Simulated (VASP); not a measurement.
# InSb (zincblende type) (F-43m) in VASP: settings compared

InSb (zincblende type) is run at these levels: RPBE, PBEsol; tasks: single point.

Program: VASP 6.6.1. These are calculated values, not measurements. Logs are shortened: lines on timing, memory, paths and dates and some standing lists are left out, and cuts for length are marked.

## 1. The cell of the first run

It takes space group F-43m (No. 216, cubic). The conventional cell has a = 5.617 Å, b = 5.617 Å, c = 5.617 Å, α = 90.00°, β = 90.00°, γ = 90.00°. Within 3.2 Å of In (site symmetry -43m) lie 4 Sb at 2.43 Å. Sb (site symmetry -43m) has 4 In at 2.43 Å within 3.2 Å.

## 2. Single point, RPBE

The input, INCAR:

```
PREC = Accurate
ENCUT = 500
EDIFF = 1E-6
ISMEAR = -1
SIGMA = 0.05
LREAL = F
LASPH = T
NELM = 120
ALGO = Normal
ISIF = 2
LWAVE = F
LCHARG = T
GGA = RP
LELF = T
LVHAR = T
NBANDS = 16
GGA_COMPAT = F
```

The input, KPOINTS:

```
Automatic mesh
0
Gamma
  11 11 11
```

The input, POSCAR:

```
InSb
1.0
    0.0000000000      2.8082712256      2.8082712256
    2.8082712256      0.0000000000      2.8082712256
    2.8082712256      2.8082712256      0.0000000000
In Sb
1 1
Direct
    0.0000000000      0.0000000000      0.0000000000
    0.2500000000      0.2500000000      0.2500000000
```

Potentials or basis: VASP PAW PBE potentials, release 64 (In_d, Sb).

The run is started by

```
$ cat potpaw_PBE.64/In_d/POTCAR potpaw_PBE.64/Sb/POTCAR > POTCAR
$ mpirun -np 1 vasp_std > vasp.out
```

OUTCAR:

```text
PREC = Accurate
   ENCUT = 500
   EDIFF = 1E-6
   ISMEAR = -1
   LREAL = F
   LASPH = T
   NELM = 120
   ISIF = 2
   GGA = RP

 ion  position               nearest neighbor table
   1  0.000  0.000  0.000-   2 2.43   2 2.43   2 2.43   2 2.43
   2  0.250  0.250  0.250-   1 2.43   1 2.43   1 2.43   1 2.43

  LATTYP: Found a face centered cubic cell.
 ALAT       =     5.6165424512

  Lattice vectors:

 A1 = (   0.0000000000,   2.8082712256,   2.8082712256)
 A2 = (   2.8082712256,   0.0000000000,   2.8082712256)
 A3 = (   2.8082712256,   2.8082712256,   0.0000000000)

Analysis of symmetry for initial positions (statically):
=====================================================================
 Subroutine PRICEL returns:
 Original cell was already a primitive cell.

 Routine SETGRP: Setting up the symmetry group for a
 face centered cubic supercell.

 Subroutine GETGRP returns: Found 24 space group operations
 (whereof 24 operations were pure point group operations)
 out of a pool of 48 trial point group operations.

The static configuration has the point symmetry T_d .

Analysis of symmetry for dynamics (positions and initial velocities):
=====================================================================
 Subroutine PRICEL returns:
 Original cell was already a primitive cell.

 Routine SETGRP: Setting up the symmetry group for a
 face centered cubic supercell.

 Subroutine GETGRP returns: Found 24 space group operations
 (whereof 24 operations were pure point group operations)
 out of a pool of 48 trial point group operations.

The dynamic configuration has the point symmetry T_d .

 Subroutine INISYM returns: Found 24 space group operations
 (whereof 24 operations are pure point group operations),
 and found     1 'primitive' translations

----------------------------------------------------------------------------------------

                                     Primitive cell

  volume of cell :      44.2942

  direct lattice vectors                    reciprocal lattice vectors
     0.000000000  2.808271226  2.808271226    -0.178045481  0.178045481  0.178045481
     2.808271226  0.000000000  2.808271226     0.178045481 -0.178045481  0.178045481
     2.808271226  2.808271226  0.000000000     0.178045481  0.178045481 -0.178045481

  length of vectors
     3.971495254  3.971495254  3.971495254     0.308383818  0.308383818  0.308383818

  position of ions in fractional coordinates (direct lattice)
     0.000000000  0.000000000  0.000000000
     0.250000000  0.250000000  0.250000000

  ion indices of the primitive-cell ions
   primitive index   ion index
                 1           1
                 2           2

----------------------------------------------------------------------------------------

 KPOINTS: Automatic mesh

Automatic generation of k-mesh.
 Grid dimensions read from file:
 generate k-points for:   11   11   11

 Generating k-lattice:

  Cartesian coordinates                     Fractional coordinates (reciprocal lattice)
    -0.016185953  0.016185953  0.016185953     0.090909091  0.000000000  0.000000000
     0.016185953 -0.016185953  0.016185953     0.000000000  0.090909091  0.000000000
     0.016185953  0.016185953 -0.016185953     0.000000000  0.000000000  0.090909091

  Length of vectors
     0.028034893  0.028034893  0.028034893

  Shift w.r.t. Gamma in fractional coordinates (k-lattice)
     0.000000000  0.000000000  0.000000000

 Subroutine IBZKPT returns following result:
 ===========================================

 Found     56 irreducible k-points:

 Following reciprocal coordinates:
            Coordinates               Weight
  0.000000  0.000000  0.000000      1.000000
  0.090909  0.000000  0.000000      8.000000
  0.181818  0.000000  0.000000      8.000000
  0.272727  0.000000  0.000000      8.000000
  0.363636  0.000000  0.000000      8.000000
  0.454545  0.000000  0.000000      8.000000
[... 16 lines left out ...]
 -0.272727  0.181818  0.000000     24.000000
 -0.181818  0.181818  0.000000     12.000000
 [... further k-points ...]
   k-points           NKPTS =     56   k-points in BZ     NKDIM =     56   number of bands    NBANDS=     16
   number of dos      NEDOS =    301   number of ions     NIONS =      2
   total plane-waves  NPLWV =  27000
   dimension x,y,z NGX =    30 NGY =   30 NGZ =   30
   dimension x,y,z NGXF=    60 NGYF=   60 NGZF=   60
   ions per type =               1   1
   NGX,Y,Z   is equivalent  to a cutoff of  12.56, 12.56, 12.56 a.u.
   NGXF,Y,Z  is equivalent  to a cutoff of  25.12, 25.12, 25.12 a.u.
 SYSTEM =  unknown system
   PREC   = accura    normal or accurate (medium, high low for compatibility)
   ISTART =      0    job   : 0-new  1-cont  2-samecut
   ICHARG =      2    charge: 1-file 2-atom 10-const
   ISPIN  =      1    spin polarized calculation?
   LNONCOLLINEAR =      F non collinear calculations
   LSORBIT =      F    spin-orbit coupling
   LASPH  =      T    aspherical Exc in radial PAW
   ENCUT  =  500.0 eV  36.75 Ry    6.06 a.u.   7.24  7.24  7.24*2*pi/ulx,y,z
   NELM   =    120;   NELMIN=  2; NELMDL= -5     # of ELM steps
   EDIFF  = 0.1E-05   stopping-criterion for ELM
   LREAL  =      F    real-space projection
   EDIFFG = 0.1E-04   stopping-criterion for IOM
   NSW    =      0    number of steps for IOM
   IBRION =     -1    ionic relax: 0-MD 1-quasi-New 2-CG
   NFREE  =      0    steps in history (QN), initial steepest desc. (CG)
   ISIF   =      2    stress and relaxation
   ISYM   =      2    0-nonsym 1-usesym 2-fastsym
   POTIM  = 0.5000    time-step for ionic-motion
   TEBEG  =    0.0;   TEEND  =   0.0 temperature during run
   PSTRESS=    0.0 pullay stress
   NELECT =      18.0000    total number of electrons
   NUPDOWN=      -1.0000    fix difference up-down
   EMIN   =  10.00;   EMAX   =-10.00  energy-range for DOS
   EFERMI =   0.00;   METHOD = LEGACY
   ISMEAR =    -1;   SIGMA  =   0.05  broadening in eV -4-tet -1-fermi 0-gaus
   EFERMI_NEDOS =   21; number of points for ismear=-14 and -15
   IALGO  =     38    algorithm
   IMIX   =      4    mixing-type and parameters
     AMIX     =   0.40;   BMIX     =  1.00
     AMIX_MAG =   1.60;   BMIX_MAG =  1.00
  volume/ion in A,a.u.               =      22.15       149.46
  Fermi-wavevector in a.u.,A,eV,Ry     =   1.212597  2.291477 20.005902  1.470392
  Thomas-Fermi vector in A             =   2.348076
   LORBIT       =      0    0 simple, 1 ext, 2 COOP (PROOUT), +10 PAW based schemes
   GGA     = RP    functional components
   LHFCALC =     F    Hartree Fock is set to
   AEXX    =    0.0000 exact exchange contribution
   IVDW    =     0    specifies the selected vdW correction
   LEPSILON=     F    determine dielectric tensor
   LRPA    =     F    only Hartree local field effects (RPA)
 non-spin polarized calculation
  energy-cutoff  :      500.00
  volume of cell :       44.29
 maximum number of plane-waves:      1139
 NGX is ok and might be reduce to    30

 number of electron      17.9999999 magnetization

 Free energy of the ion-electron system (eV)
  ---------------------------------------------------
  ext. energy  EPLUGINS =         0.00000000
  ---------------------------------------------------
  free energy    TOTEN  =        -2.58389956 eV

  energy without entropy =       -2.58368632  energy(sigma->0) =       -2.58379294

 E-fermi :  11.2709     XC(G=0): -10.5707

 val. band max:       11.1675676423   @ k =   0.0000   0.0000   0.0000
 cond. band min:      11.4258583108   @ k =   0.4545   0.4545   0.0000
 fundamental gap:      0.2582906685
 Fermi energy:        11.2708728372

 k-point     1 :       0.0000    0.0000    0.0000
  band No.  band energies     occupation
      1      -5.3506      2.00000
      2      -5.3506      2.00000
      3      -5.3506      2.00000
      4      -5.0579      2.00000
      5      -5.0579      2.00000
      6      -3.3004      2.00000
[... 8 lines left out ...]
     15      19.6246      0.00000
     16      19.6246      0.00000

 k-point     2 :       0.0909    0.0000    0.0000
  band No.  band energies     occupation
      1      -5.3732      2.00000
      2      -5.3434      2.00000
      3      -5.3434      2.00000
      4      -5.0593      2.00000
      5      -5.0593      2.00000
      6      -3.1625      2.00000
[... 8 lines left out ...]
     15      18.8356      0.00000
     16      18.8356      0.00000

 k-point     3 :       0.1818    0.0000    0.0000
  band No.  band energies     occupation
      1      -5.4283      2.00000
      2      -5.3247      2.00000
      3      -5.3247      2.00000
      4      -5.0620      2.00000
      5      -5.0620      2.00000
      6      -2.7621      2.00000
[... 8 lines left out ...]
     15      18.3306      0.00000
     16      18.3306      0.00000

 k-point     4 :       0.2727    0.0000    0.0000
  band No.  band energies     occupation
      1      -5.4922      2.00000
      2      -5.3030      2.00000
      3      -5.3030      2.00000
      4      -5.0625      2.00000
      5      -5.0625      2.00000
      6      -2.1316      2.00000
[... 8 lines left out ...]
     15      18.6203      0.00000
     16      18.6203      0.00000
[... 324 lines left out ...]
 k-point    22 :      -0.3636    0.1818    0.0000
  band No.  band energies     occupation
      1      -5.5813      2.00000
      2      -5.2628      2.00000
      3      -5.2519      2.00000
      4      -5.0704      2.00000
      5      -5.0673      2.00000
      6      -0.4262      2.00000
[... 8 lines left out ...]
     15      19.6752      0.00000
     16      20.6139      0.00000

 k-point    23 :      -0.2727    0.1818    0.0000
  band No.  band energies     occupation
      1      -5.5515      2.00000
      2      -5.2706      2.00000
      3      -5.2696      2.00000
      4      -5.0751      2.00000
      5      -5.0645      2.00000
      6      -1.2013      2.00000
[... 8 lines left out ...]
     15      20.0634      0.00000
     16      21.9791      0.00000

 k-point    24 :      -0.1818    0.1818    0.0000
  band No.  band energies     occupation
      1      -5.5093      2.00000
      2      -5.2949      2.00000
      3      -5.2833      2.00000
      4      -5.0754      2.00000
      5      -5.0612      2.00000
      6      -1.9265      2.00000
[... 8 lines left out ...]
     15      20.0764      0.00000
     16      21.2543      0.00000

 [... further k-points ...]

------------------------ aborting loop because EDIFF is reached ----------------------------------------

  FORCE on cell =-STRESS in cart. coord.  units (eV):
  Direction    XX          YY          ZZ          XY          YZ          ZX
  --------------------------------------------------------------------------------------
  -------------------------------------------------------------------------------------
  Total       17.3756851     17.3756851     17.3756851     -0.0000000      0.0000000     -0.0000000
  in kB      628.5001323    628.5001323    628.5001323     -0.0000000      0.0000000     -0.0000000
  external PRESSURE =     628.5001323 kB  Pullay stress =       0.0000000 kB

 VOLUME and BASIS-vectors are now :
 -----------------------------------------------------------------------------
  energy-cutoff  :      500.00
  volume of cell :       44.29
      direct lattice vectors                 reciprocal lattice vectors
     0.000000000  2.808271226  2.808271226    -0.178045481  0.178045481  0.178045481
     2.808271226  0.000000000  2.808271226     0.178045481 -0.178045481  0.178045481
     2.808271226  2.808271226  0.000000000     0.178045481  0.178045481 -0.178045481

 POSITION                                       TOTAL-FORCE (eV/Angst)
 -----------------------------------------------------------------------------------
      0.00000      0.00000      0.00000         0.000000      0.000000      0.000000
      1.40414      1.40414      1.40414        -0.000000     -0.000000     -0.000000
 -----------------------------------------------------------------------------------
    total drift:                                0.000000      0.000000      0.000001

  FREE ENERGIE OF THE ION-ELECTRON SYSTEM (eV)
  ---------------------------------------------------
  free  energy   TOTEN  =        -2.5838995618 eV

  energy  without entropy=       -2.5836863153  energy(sigma->0) =       -2.58379294
```

Wall time 24 s (1 thread of Intel Xeon 8481C, shared host); peak memory 0.19 GiB.

What came out:

```yaml
Free_energy: -2.5839 eV
Pressure: 62.9 GPa
Band_gap_on_the_k_mesh: 0.26 eV (least direct gap 2.40 eV)
```

Levels at points of the mesh, in eV from the valence-band top:
| k point | band 5 | band 6 | band 7 | band 8 | band 9 | band 10 | band 11 | band 12 | band 13 | band 14 |
| --- | --- | --- | --- | --- | --- | --- | --- | --- | --- | --- |
| (0.00, 0.00, 0.00) | -16.23 | -14.47 | 0.00 | 0.00 | 0.00 | 2.40 | 2.59 | 2.59 | 2.59 | 5.93 |

Caveat: the cell stands under pressure; semilocal functionals underestimate gaps, and a narrow one can read as zero; the PAW data sets were made with another functional, which shifts forces and pressure a little; spin-orbit coupling is left out, which moves the levels of the heavy elements; an odd mesh through Γ misses points on the zone boundary, where band edges can lie.

## 3. Single point, PBEsol (30.45 Å³/atom)

This run uses another cell than the first one, of 30.45 Å³/atom.

The input, INCAR:

```
SYSTEM = InSb
ALGO = Normal
EDIFF = 1E-6
ENCUT = 500
GGA = PS
GGA_COMPAT = .FALSE.
ISIF = 2
ISMEAR = -1
LASPH = .TRUE.
LCHARG = .FALSE.
LREAL = .FALSE.
LWAVE = .FALSE.
NBANDS = 16
NELM = 120
PREC = Accurate
SIGMA = 0.05
```

The input, KPOINTS:

```
k-points
0
G
  11 11 11
  0 0 0
```

The input, POSCAR:

```
InSb
1.0
    0.0000000000      3.1227696474      3.1227696474
    3.1227696474      0.0000000000      3.1227696474
    3.1227696474      3.1227696474      0.0000000000
In Sb
1 1
Direct
    0.0000000000      0.0000000000      0.0000000000
    0.2500000000      0.2500000000      0.2500000000
```

Potentials or basis: VASP PAW PBE potentials, release 64 (In_d, Sb).

The run is started by

```
$ cat potpaw_PBE.64/In_d/POTCAR potpaw_PBE.64/Sb/POTCAR > POTCAR
$ mpirun -np 1 vasp_std > vasp.out
```

OUTCAR:

```text
SYSTEM = InSb
   EDIFF = 1E-6
   ENCUT = 500
   GGA = PS
   ISIF = 2
   ISMEAR = -1
   LASPH = .TRUE.
   LREAL = .FALSE.
   NELM = 120
   PREC = Accurate

 ion  position               nearest neighbor table
   1  0.000  0.000  0.000-   2 2.70   2 2.70   2 2.70   2 2.70
   2  0.250  0.250  0.250-   1 2.70   1 2.70   1 2.70   1 2.70

  LATTYP: Found a face centered cubic cell.
 ALAT       =     6.2455392948

  Lattice vectors:

 A1 = (   0.0000000000,   3.1227696474,   3.1227696474)
[... 641 lines left out ...]
------------------------ aborting loop because EDIFF is reached ----------------------------------------

  FORCE on cell =-STRESS in cart. coord.  units (eV):
  Direction    XX          YY          ZZ          XY          YZ          ZX
  --------------------------------------------------------------------------------------
  -------------------------------------------------------------------------------------
  Total        2.8570886      2.8570886      2.8570886      0.0000000      0.0000000      0.0000000
  in kB       75.1595966     75.1595966     75.1595966      0.0000000      0.0000000      0.0000000
  external PRESSURE =      75.1595966 kB  Pullay stress =       0.0000000 kB

 VOLUME and BASIS-vectors are now :
 -----------------------------------------------------------------------------
  energy-cutoff  :      500.00
  volume of cell :       60.90
      direct lattice vectors                 reciprocal lattice vectors
     0.000000000  3.122769647  3.122769647    -0.160114276  0.160114276  0.160114276
     3.122769647  0.000000000  3.122769647     0.160114276 -0.160114276  0.160114276
     3.122769647  3.122769647  0.000000000     0.160114276  0.160114276 -0.160114276

 POSITION                                       TOTAL-FORCE (eV/Angst)
 -----------------------------------------------------------------------------------
      0.00000      0.00000      0.00000        -0.000000     -0.000000     -0.000000
      1.56138      1.56138      1.56138         0.000000      0.000000      0.000000
 -----------------------------------------------------------------------------------
    total drift:                               -0.000000     -0.000000     -0.000000

  FREE ENERGIE OF THE ION-ELECTRON SYSTEM (eV)
  ---------------------------------------------------
  free  energy   TOTEN  =        -7.5250199125 eV

  energy  without entropy=       -7.5249841329  energy(sigma->0) =       -7.52500202
```

OSZICAR:

```text
N       E                     dE             d eps       ncg     rms          rms(c)
DAV:   1     0.112822195746E+03    0.11282E+03   -0.78823E+03  1792   0.113E+03
DAV:   2    -0.683246303343E+00   -0.11351E+03   -0.10986E+03  2056   0.286E+02
DAV:   3    -0.749966425170E+01   -0.68164E+01   -0.67983E+01  2232   0.707E+01
DAV:   4    -0.769199808868E+01   -0.19233E+00   -0.19230E+00  2360   0.136E+01
DAV:   5    -0.770057248340E+01   -0.85744E-02   -0.85743E-02  2560   0.233E+00    0.490E+00
DAV:   6    -0.755755790046E+01    0.14301E+00   -0.18427E-01  2576   0.774E+00    0.276E+00
DAV:   7    -0.752561509903E+01    0.31943E-01   -0.85640E-02  2456   0.325E+00    0.699E-01
DAV:   8    -0.752466613756E+01    0.94896E-03   -0.93522E-03  2376   0.119E+00    0.352E-01
DAV:   9    -0.752503368579E+01   -0.36755E-03   -0.94038E-04  2160   0.254E-01    0.920E-02
DAV:  10    -0.752500282028E+01    0.30866E-04   -0.55846E-05  2248   0.494E-02    0.410E-02
DAV:  11    -0.752501919719E+01   -0.16377E-04   -0.29156E-05  2056   0.413E-02    0.241E-02
DAV:  12    -0.752501991250E+01   -0.71531E-06   -0.10162E-06  1824   0.626E-03
   1 F= -.75250199E+01 E0= -.75250020E+01  d E =-.357796E-04
```

stdout:

```text
POSCAR found type information on POSCAR InSb
 POSCAR found :  2 types and       2 ions
 scaLAPACK will be used
 -----------------------------------------------------------------------------
|                                                                             |
|                                                                             |
|     You enforced a specific xc type in the INCAR file but a different       |
|     I HOPE YOU KNOW WHAT YOU ARE DOING!                                     |
|                                                                             |
 -----------------------------------------------------------------------------

 LDA part: xc-table for (Slater+PW92), standard interpolation
 POSCAR, INCAR and KPOINTS ok, starting setup
 FFT: planning ... GRIDC
 FFT: planning ... GRID_SOFT
 FFT: planning ... GRID
 WAVECAR not read
 entering main loop
```

Wall time 16 s (1 thread of Intel Xeon 8481C, shared host); peak memory 0.21 GiB.

Results:

| Property | Result |
| --- | --- |
| Free energy | -7.5250 eV |
| Pressure | 7.5 GPa |
| Band gap on the k mesh | 0.39 eV |

Levels at points of the mesh, in eV from the valence-band top:
| k point | band 7 | band 8 | band 9 | band 10 | band 11 | band 12 |
| --- | --- | --- | --- | --- | --- | --- |
| (0.00, 0.00, 0.00) | 0.00 | 0.00 | 0.00 | 0.39 | 2.90 | 2.90 |

Caveat: the cell stands under pressure; semilocal functionals underestimate gaps, and a narrow one can read as zero; the PAW data sets were made with another functional, which shifts forces and pressure a little; spin-orbit coupling is left out, which moves the levels of the heavy elements; an odd mesh through Γ misses points on the zone boundary, where band edges can lie.
